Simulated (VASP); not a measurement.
# Li7NbO6 (R3) in VASP: relaxation of shape and atoms at fixed volume with PBEsol

Aim: the relaxation of shape and atoms at fixed volume of Li7NbO6 with PBEsol.

Everything below comes from runs of VASP 6.6.1. Logs are shortened: lines on timing, memory, paths and dates and some standing lists are left out, and cuts for length are marked.

**1. The cell of the first run**

The structure is trigonal, space group R3 (No. 146). Conventional cell: a = 5.282 Å, b = 5.282 Å, c = 13.976 Å, α = 90.00°, β = 90.00°, γ = 120.00°. Li (site symmetry 1) has 4 O at 1.77 to 1.91 Å and 4 Li at 2.22 to 2.43 Å and 1 Nb at 2.58 Å within 2.6 Å. Within 2.4 Å of Li (site symmetry 1) lie 4 O at 1.82 to 1.90 Å and 4 Li at 2.22 to 2.39 Å. Within 2.7 Å of Li (site symmetry 3) lie 6 O at 2.01 to 2.21 Å and 6 Li at 2.39 to 2.43 Å. Nb (site symmetry 3) has 6 O at 1.94 to 1.97 Å and 6 Li at 2.55 to 2.58 Å within 2.6 Å. Within 2.4 Å of O (site symmetry 1) lie 5 Li at 1.82 to 2.01 Å and 1 Nb at 1.97 Å. O (site symmetry 1) has 5 Li at 1.77 to 2.21 Å and 1 Nb at 1.94 Å within 2.3 Å.

**2. Relaxation of shape and atoms at fixed volume, PBEsol (8.04 Å³/atom)**

INCAR

```
PREC = Accurate
ENCUT = 600
EDIFF = 1E-6
ISMEAR = 0
SIGMA = 0.02
LREAL = False
LASPH = True
NELM = 60
ALGO = Normal
ISIF = 4
LWAVE = False
LCHARG = False
GGA = PS
IBRION = 2
NSW = 50
EDIFFG = -0.01
```

KPOINTS

```
regular mesh
0
Gamma
  6 6 6
```

POSCAR

```
Li7NbO6
1.0
    2.6409996499      1.5247818588      4.6585060209
   -2.6409996499      1.5247818588      4.6585060209
    0.0000000000     -3.0495637176      4.6585060209
Li Nb O
7 1 6
Direct
    0.4909585645      0.7274513835      0.1272701286
    0.2319842820      0.9296699636      0.4895626386
    0.9296699636      0.4895626386      0.2319842820
    0.6578636924      0.6578636924      0.6578636924
    0.1272701286      0.4909585645      0.7274513835
    0.7274513835      0.1272701286      0.4909585645
    0.4895626386      0.2319842820      0.9296699636
   -0.0004130944     -0.0004130944     -0.0004130944
    0.6319841528      0.8838463235      0.2365358291
    0.0688716376      0.7909750964      0.3843574016
    0.7909750964      0.3843574016      0.0688716376
    0.2365358291      0.6319841528      0.8838463235
    0.8838463235      0.2365358291      0.6319841528
    0.3843574016      0.0688716376      0.7909750964
```

Potentials or basis: VASP PAW PBE potentials, release 64 (Li_sv, Nb_sv, O).

Command:

```console
> cat potpaw_PBE.64/Li_sv/POTCAR potpaw_PBE.64/Nb_sv/POTCAR potpaw_PBE.64/O/POTCAR > POTCAR
> mpirun -np 1 vasp_std > vasp.out
```

OUTCAR:

```text
PREC = Accurate
   ENCUT = 600
   EDIFF = 1E-6
   ISMEAR = 0
   LREAL = False
   LASPH = True
   NELM = 60
   ISIF = 4
   GGA = PS
   IBRION = 2
   NSW = 50
   EDIFFG = -0.01

 ion  position               nearest neighbor table
   1  0.491  0.727  0.127-  11 1.77  14 1.88   9 1.90  10 1.91   2 2.22   3 2.28   7 2.38   4 2.43
                             8 2.58
   2  0.232  0.930  0.490-   9 1.82  13 1.86  12 1.89  10 1.90   1 2.22   5 2.28   6 2.38   4 2.39
                             8 2.55   3 2.56   7 2.56
   3  0.930  0.490  0.232-  13 1.82  12 1.86   9 1.89  11 1.90   6 2.22   1 2.28   5 2.38   4 2.39
                             8 2.55   2 2.56   7 2.56
   4  0.658  0.658  0.658-  13 2.01  12 2.01   9 2.01  14 2.21  11 2.21  10 2.21   2 2.39   3 2.39
                             7 2.39   5 2.43   6 2.43   1 2.43
   5  0.127  0.491  0.727-  10 1.77  11 1.88  12 1.90  14 1.91   7 2.22   2 2.28   3 2.38   4 2.43
                             8 2.58
   6  0.727  0.127  0.491-  14 1.77  10 1.88  13 1.90  11 1.91   3 2.22   7 2.28   2 2.38   4 2.43
                             8 2.58
   7  0.490  0.232  0.930-  12 1.82   9 1.86  13 1.89  14 1.90   5 2.22   6 2.28   1 2.38   4 2.39
                             8 2.55   3 2.56   2 2.56
   8  1.000  1.000  1.000-  11 1.94  14 1.94  10 1.94  12 1.97  13 1.97   9 1.97   7 2.55   3 2.55
                             2 2.55   1 2.58   6 2.58   5 2.58
   9  0.632  0.884  0.237-   2 1.82   7 1.86   3 1.89   1 1.90   8 1.97   4 2.01
  10  0.069  0.791  0.384-   5 1.77   6 1.88   2 1.90   1 1.91   8 1.94   4 2.21
  11  0.791  0.384  0.069-   1 1.77   5 1.88   3 1.90   6 1.91   8 1.94   4 2.21
  12  0.237  0.632  0.884-   7 1.82   3 1.86   2 1.89   5 1.90   8 1.97   4 2.01
  13  0.884  0.237  0.632-   3 1.82   2 1.86   7 1.89   6 1.90   8 1.97   4 2.01
  14  0.384  0.069  0.791-   6 1.77   1 1.88   7 1.90   5 1.91   8 1.94   4 2.21

  LATTYP: Found a trigonal (rhomboedric) cell.
 ALAT       =     5.5679006110
 COS(alpha) =     0.5500298193

  Lattice vectors:

 A1 = (   2.6409996499,   1.5247818588,   4.6585060209)
 A2 = (  -2.6409996499,   1.5247818588,   4.6585060209)
 A3 = (   0.0000000000,  -3.0495637176,   4.6585060209)

Analysis of symmetry for initial positions (statically):
=====================================================================
 Subroutine PRICEL returns:
 Original cell was already a primitive cell.

 Routine SETGRP: Setting up the symmetry group for a
 trigonal (rhombohedral) supercell.

 Subroutine GETGRP returns: Found  3 space group operations
 (whereof  3 operations were pure point group operations)
 out of a pool of 12 trial point group operations.

The static configuration has the point symmetry C_3 .

Analysis of symmetry for dynamics (positions and initial velocities):
=====================================================================
 Subroutine PRICEL returns:
 Original cell was already a primitive cell.

 Routine SETGRP: Setting up the symmetry group for a
 trigonal (rhombohedral) supercell.

 Subroutine GETGRP returns: Found  3 space group operations
 (whereof  3 operations were pure point group operations)
 out of a pool of 12 trial point group operations.

The dynamic configuration has the point symmetry C_3 .

 Subroutine INISYM returns: Found  3 space group operations
 (whereof  3 operations are pure point group operations),
 and found     1 'primitive' translations

----------------------------------------------------------------------------------------

                                     Primitive cell

  volume of cell :     112.5574

  direct lattice vectors                    reciprocal lattice vectors
     2.640999650  1.524781859  4.658506021     0.189322252  0.109305253  0.071553698
    -2.640999650  1.524781859  4.658506021    -0.189322252  0.109305253  0.071553698
     0.000000000 -3.049563718  4.658506021     0.000000000 -0.218610506  0.071553698

  length of vectors
     5.567900611  5.567900611  5.567900611     0.230022792  0.230022792  0.230022792

  position of ions in fractional coordinates (direct lattice)
     0.490958564  0.727451383  0.127270129
     0.231984282  0.929669964  0.489562639
     0.929669964  0.489562639  0.231984282
     0.657863692  0.657863692  0.657863692
     0.127270129  0.490958564  0.727451383
     0.727451383  0.127270129  0.490958564
     0.489562639  0.231984282  0.929669964
     0.999586906  0.999586906  0.999586906
     0.631984153  0.883846324  0.236535829
[... 51 lines left out ...]
  0.000000  0.000000  0.000000      1.000000
  0.166667 -0.000000  0.000000      6.000000
  0.333333 -0.000000  0.000000      6.000000
  0.500000  0.000000  0.000000      3.000000
  0.166667  0.166667  0.000000      6.000000
  0.333333  0.166667  0.000000      6.000000
[... 16 lines left out ...]
  0.333333  0.333333  0.166667      6.000000
  0.500000  0.333333  0.166667      6.000000
 [... further k-points ...]
   k-points           NKPTS =     40   k-points in BZ     NKDIM =     40   number of bands    NBANDS=     43
   number of dos      NEDOS =    301   number of ions     NIONS =     14
   total plane-waves  NPLWV = 110592
   dimension x,y,z NGX =    48 NGY =   48 NGZ =   48
   dimension x,y,z NGXF=    96 NGYF=   96 NGZF=   96
   ions per type =               7   1   6
   NGX,Y,Z   is equivalent  to a cutoff of  14.33, 14.33, 14.33 a.u.
   NGXF,Y,Z  is equivalent  to a cutoff of  28.66, 28.66, 28.66 a.u.
 SYSTEM =  unknown system
   PREC   = accura    normal or accurate (medium, high low for compatibility)
   ISTART =      0    job   : 0-new  1-cont  2-samecut
   ICHARG =      2    charge: 1-file 2-atom 10-const
   ISPIN  =      1    spin polarized calculation?
   LNONCOLLINEAR =      F non collinear calculations
   LSORBIT =      F    spin-orbit coupling
   LASPH  =      T    aspherical Exc in radial PAW
   ENCUT  =  600.0 eV  44.10 Ry    6.64 a.u.  11.12 11.12 11.12*2*pi/ulx,y,z
   NELM   =     60;   NELMIN=  2; NELMDL= -5     # of ELM steps
   EDIFF  = 0.1E-05   stopping-criterion for ELM
   LREAL  =      F    real-space projection
   EDIFFG = -.1E-01   stopping-criterion for IOM
   NSW    =     50    number of steps for IOM
   IBRION =      2    ionic relax: 0-MD 1-quasi-New 2-CG
   NFREE  =      1    steps in history (QN), initial steepest desc. (CG)
   ISIF   =      4    stress and relaxation
   ISYM   =      2    0-nonsym 1-usesym 2-fastsym
   POTIM  = 0.5000    time-step for ionic-motion
   TEBEG  =    0.0;   TEEND  =   0.0 temperature during run
   PSTRESS=    0.0 pullay stress
   NELECT =      70.0000    total number of electrons
   NUPDOWN=      -1.0000    fix difference up-down
   EMIN   =  10.00;   EMAX   =-10.00  energy-range for DOS
   EFERMI =   0.00;   METHOD = LEGACY
   ISMEAR =     0;   SIGMA  =   0.02  broadening in eV -4-tet -1-fermi 0-gaus
   EFERMI_NEDOS =   21; number of points for ismear=-14 and -15
   IALGO  =     38    algorithm
   IMIX   =      4    mixing-type and parameters
     AMIX     =   0.40;   BMIX     =  1.00
     AMIX_MAG =   1.60;   BMIX_MAG =  1.00
  volume/ion in A,a.u.               =       8.04        54.26
  Fermi-wavevector in a.u.,A,eV,Ry     =   1.397385  2.640675 26.567904  1.952686
  Thomas-Fermi vector in A             =   2.520647
   LORBIT       =      0    0 simple, 1 ext, 2 COOP (PROOUT), +10 PAW based schemes
   GGA     = PS    functional components
   LHFCALC =     F    Hartree Fock is set to
   AEXX    =    0.0000 exact exchange contribution
   IVDW    =     0    specifies the selected vdW correction
   LEPSILON=     F    determine dielectric tensor
   LRPA    =     F    only Hartree local field effects (RPA)
 conjugate gradient relaxation of ions
 non-spin polarized calculation
 Gauss-broadening in eV      SIGMA  =   0.02
  energy-cutoff  :      600.00
  volume of cell :      112.56
 maximum number of plane-waves:      3782
 NGX is ok and might be reduce to    48
   NGX = 23   NGY = 23   NGZ = 23

--------------------------------------- Ionic step        1  -------------------------------------------

 number of electron      69.9999996 magnetization

 Free energy of the ion-electron system (eV)
  ---------------------------------------------------
  ext. energy  EPLUGINS =         0.00000000
  ---------------------------------------------------
  free energy    TOTEN  =       -85.91311324 eV

  energy without entropy =      -85.91311324  energy(sigma->0) =      -85.91311324

------------------------ aborting loop because EDIFF is reached ----------------------------------------

  FORCE on cell =-STRESS in cart. coord.  units (eV):
  Direction    XX          YY          ZZ          XY          YZ          ZX
  --------------------------------------------------------------------------------------
  -------------------------------------------------------------------------------------
  Total       12.6508075     12.6508075     12.3991071     -0.0000000      0.0000000      0.0000000
  in kB      180.0755956    180.0755956    176.4928117     -0.0000001      0.0000000      0.0000000
  external PRESSURE =     178.8813343 kB  Pullay stress =       0.0000000 kB
[... 125 lines left out ...]
  FREE ENERGIE OF THE ION-ELECTRON SYSTEM (eV)
  ---------------------------------------------------
  free  energy   TOTEN  =       -85.9235158286 eV

  energy  without entropy=      -85.9235158286  energy(sigma->0) =      -85.92351583

[... ionic steps 4 to 7 ...]

--------------------------------------- Ionic step        8  -------------------------------------------

 number of electron      70.0000001 magnetization

------------------------ aborting loop because EDIFF is reached ----------------------------------------
[... 91 lines left out ...]
--------------------------------------- Ionic step       10  -------------------------------------------

 number of electron      70.0000002 magnetization

 Free energy of the ion-electron system (eV)
  ---------------------------------------------------
  ext. energy  EPLUGINS =         0.00000000
  ---------------------------------------------------
  free energy    TOTEN  =       -85.92629262 eV

  energy without entropy =      -85.92629262  energy(sigma->0) =      -85.92629262

 E-fermi :   3.3816     XC(G=0): -10.9122

 val. band max:        3.1567795045   @ k =   0.0000   0.0000   0.0000
 cond. band min:       7.1304133317   @ k =   0.5000   0.0000   0.0000
 fundamental gap:      3.9736338272
 Fermi energy:         3.3815905098

 k-point     1 :       0.0000    0.0000    0.0000
  band No.  band energies     occupation
      1     -50.7860      2.00000
      2     -38.9295      2.00000
      3     -38.7228      2.00000
      4     -38.6361      2.00000
      5     -38.6361      2.00000
      6     -38.4747      2.00000
[... 1093 lines left out ...]
     42      12.1015      0.00000
     43      12.6669      0.00000

 [... further k-points ...]

------------------------ aborting loop because EDIFF is reached ----------------------------------------

  FORCE on cell =-STRESS in cart. coord.  units (eV):
  Direction    XX          YY          ZZ          XY          YZ          ZX
  --------------------------------------------------------------------------------------
  -------------------------------------------------------------------------------------
  Total       11.7249620     11.7249620     11.7204859      0.0000000     -0.0000000     -0.0000000
  in kB      166.8968179    166.8968179    166.8331030      0.0000003     -0.0000000     -0.0000000
  external PRESSURE =     166.8755796 kB  Pullay stress =       0.0000000 kB
[... 29 lines left out ...]
  FREE ENERGIE OF THE ION-ELECTRON SYSTEM (eV)
  ---------------------------------------------------
  free  energy   TOTEN  =       -85.9262926215 eV

  energy  without entropy=      -85.9262926215  energy(sigma->0) =      -85.92629262

 reached required accuracy - stopping structural energy minimisation
```

Run time: 36 min. Hardware: 1 thread of Intel Xeon 8259CL, shared host; peak memory 0.43 GiB.

Results:

```
Free energy                  : -85.9263 eV
Energy gained by relaxing    : 0.9 meV/atom
Ionic steps                  : 10
Pressure after relaxing      : 16.7 GPa
Largest force after relaxing : 0.010 eV/Å
Band gap on the k mesh       : 3.97 eV (least direct gap 4.25 eV)
```

Forces on the atoms (eV/Å):
```
Li   0.002  0.000 -0.001
Li   0.009  0.000 -0.004
Li  -0.004 -0.008 -0.004
Li   0.000  0.000  0.006
Li  -0.001  0.001 -0.001
Li  -0.001 -0.001 -0.001
Li  -0.005  0.007 -0.004
Nb   0.000  0.000  0.001
O    0.000 -0.003  0.003
O   -0.007  0.000  0.000
O    0.003  0.006  0.000
O    0.002  0.001  0.003
O   -0.002  0.001  0.003
O    0.004 -0.006  0.000
```

Step by step:
```csv
step,energy change (eV),largest force (eV/Å),pressure (GPa),volume (Å³)
1,0.0000,0.3634,17.89,112.56
2,-0.0044,0.3342,16.14,112.56
3,-0.0104,0.0752,16.89,112.56
4,-0.0117,0.0718,16.82,112.56
5,-0.0119,0.1245,16.78,112.56
6,-0.0125,0.0495,16.74,112.56
7,-0.0125,0.0492,16.74,112.56
8,-0.0128,0.0350,16.73,112.56
9,-0.0130,0.0194,16.70,112.56
10,-0.0132,0.0099,16.69,112.56
```

Final structure:
```xyz
14
Lattice="2.6411 1.5248 4.6582 -2.6411 1.5248 4.6582 0.0000 -3.0497 4.6582" Properties=species:S:1:pos:R:3 pbc="T T T"
Li   -0.6314    1.4587    6.2703
Li   -1.8465    0.2781    7.6888
Li    1.1641    1.4601    7.6888
Li    0.0000    0.0000    9.2163
Li   -0.9476   -1.2761    6.2703
Li    1.5789   -0.1825    6.2703
Li    0.6824   -1.7382    7.6888
Nb    0.0000    0.0000   13.9629
O    -0.6707    1.5800    8.1599
O    -1.9042    0.1271    5.7943
O     1.0622    1.5855    5.7943
O    -1.0329   -1.3708    8.1599
O     1.7037   -0.2091    8.1599
O     0.8420   -1.7126    5.7943
```

Caveat: the cutoff is under 1.25 times the usual one of these potentials, so pressure, stress and relaxed cells hold a basis-set (Pulay) error; the PAW data sets were made with another functional, which shifts forces and pressure a little.
